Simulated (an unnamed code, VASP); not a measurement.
## Si2W: VASP beside the unnamed code

INCAR

```
SYSTEM = Si2W
  ALGO = Normal
  EDIFF = 1E-7
  ENCUT = 520
  ISIF = 2
  ISMEAR = 0
  LASPH = .TRUE.
  LCHARG = .FALSE.
  LREAL = .FALSE.
  LWAVE = .FALSE.
  NBANDS = 43
  NELM = 60
  PREC = Accurate
  SIGMA = 0.03
```

KPOINTS

```
k-points
0
G
  9 9 6
  0 0 0
```

Contents of POSCAR:

```
Si2W
1.0
    4.6797998650      0.0000000000      0.0000000000
   -2.3398999325      4.0528255677      0.0000000000
    0.0000000000      0.0000000000      6.2119663407
Si W
6 3
Direct
    0.8572664714      0.7145329428      0.5000000000
    0.1427335286      0.8572664714      0.8333333333
    0.7145329428      0.8572664714      0.1666666667
    0.1427335286      0.2854670572      0.5000000000
    0.8572664714      0.1427335286      0.8333333333
    0.2854670572      0.1427335286      0.1666666667
    0.0000000000      0.5000000000      0.1666666667
    0.5000000000      0.5000000000      0.8333333333
    0.5000000000      0.0000000000      0.5000000000
```

Input for the unnamed code:

```yaml
crystal:
  lattice:
    - [4.679799865, 0.0, 0.0]
    - [-2.3398999325, 4.0528255677, 0.0]
    - [0.0, 0.0, 6.2119663407]
  atoms:
    - { symbol: Si, position: [0.8572664714, 0.7145329428, 0.5] }
    - { symbol: Si, position: [0.1427335286, 0.8572664714, 0.8333333333] }
    - { symbol: Si, position: [0.7145329428, 0.8572664714, 0.1666666667] }
    - { symbol: Si, position: [0.1427335286, 0.2854670572, 0.5] }
    - { symbol: Si, position: [0.8572664714, 0.1427335286, 0.8333333333] }
    - { symbol: Si, position: [0.2854670572, 0.1427335286, 0.1666666667] }
    - { symbol: W, position: [0.0, 0.5, 0.1666666667] }
    - { symbol: W, position: [0.5, 0.5, 0.8333333333] }
    - { symbol: W, position: [0.5, 0.0, 0.5] }
basis:
  ecutwfc: 420
kpoints:
  mp_grid: { grid: [9, 9, 6] }
hamiltonian:
  xc: lda
  pseudopotentials: { kind: paw, paw: { folder: soft_1 } }
scf:
  occupations: { method: gaussian, width: 0.03 }
output:
  forces: true
  stress: true
  eigenvalues: true
```

Alike in both runs: task single point; functional LDA; k mesh 9 × 9 × 6; occupations gaussian, width 0.03 eV; no spin polarisation.

```csv
,VASP,unnamed code
version,VASP 6.6.1,unnamed code
potentials or method,"VASP PAW LDA potentials, release 64 (Si, W_sv), cutoff 520 eV","scalar-relativistic, plane waves, PAW"
valence electrons in the cell,66,66
```

```csv
,VASP,unnamed code,unnamed code less VASP
gap on the k mesh at the Fermi level (eV),none,none,-
pressure (GPa),6.7,6.1,-0.65
"traceless stress, the component that is largest in VASP (GPa)",11.58,11.55,-0.027
rms of the force components (eV/Å),1.489,1.492,+0.0029
```

LDA's correlation is that of Perdew and Zunger in VASP and of Perdew and Wang (1992) in the unnamed code. Atom by atom the forces differ by 0.003 eV/Å (rms over components). A gap of «none» marks a metal or a gap that the smearing closes.

Spin-orbit coupling is off throughout.

How long it took:

|  | VASP | unnamed code |
| --- | --- | --- |
| wall time | not given | 12 s |
| run on | 1 core | 4 threads |
| processor | Intel Xeon 6975P-C | Arm Neoverse N1 |
| launch command | `mpirun -np 1 vasp_std > vasp.out` | `dft run input.yaml --threads 4 --pin off --max-ram 8192MiB --backend cpu --events-out ev --progress --plain --runs-dir out` |

Each run was timed once on a shared host, so it is rough. A run may also have computed things that aren't shown. The unnamed code was a development build. These times show the scale of the cost.
